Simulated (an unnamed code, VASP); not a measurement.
# Two plane-wave programs on NbAl6W

```
Al Nb W
1.0
     0.00000    4.03073    4.03073
     4.03073    0.00000    4.03073
     4.03073    4.03073    0.00000
Al Nb W
6 1 1
Direct
  0.75131 0.24869 0.24869
  0.24869 0.75131 0.75131
  0.24869 0.75131 0.24869
  0.75131 0.24869 0.75131
  0.24869 0.24869 0.75131
  0.75131 0.75131 0.24869
  0.50000 0.50000 0.50000
  0.00000 0.00000 0.00000
```

Alike in both runs: task relaxation of cell and atoms; functional PBE; k mesh 4 × 4 × 4; occupations gaussian, width 0.1 eV; no spin polarisation.

```csv
,VASP,unnamed code
version,VASP 6.6.1,unnamed code
potentials or method,"VASP PAW PBE potentials, release 64 (Al, Nb_sv, W_sv), cutoff 500 eV","scalar-relativistic, plane waves, PAW"
valence electrons in the cell,45,45
```

```csv
,VASP,unnamed code,unnamed code less VASP
"gap on the k mesh at the Fermi level, each at its own relaxed structure (eV)",none,none,-
relaxed volume (Å³/atom),32.17,32.34,+0.171
relaxed cell length with the largest relative difference (Å),7.140,7.152,+0.0126
```

A gap of «none» marks a metal or a gap that the smearing closes.

Neither program's run includes spin-orbit coupling. Noted on VASP's run: the volume moved by over 15 %.

Run times:

- unnamed code: 64 s of wall time on 1 thread of an Arm Neoverse N1, started by `dft run input.yaml --threads 1 --pin off --max-ram 2048MiB --backend cpu --events-out ev --progress --plain --runs-dir out`.

Each time is that of a single run on a shared host, so it is rough. The unnamed code's time covers its whole relaxation, of 12 steps. The unnamed code was a development build.
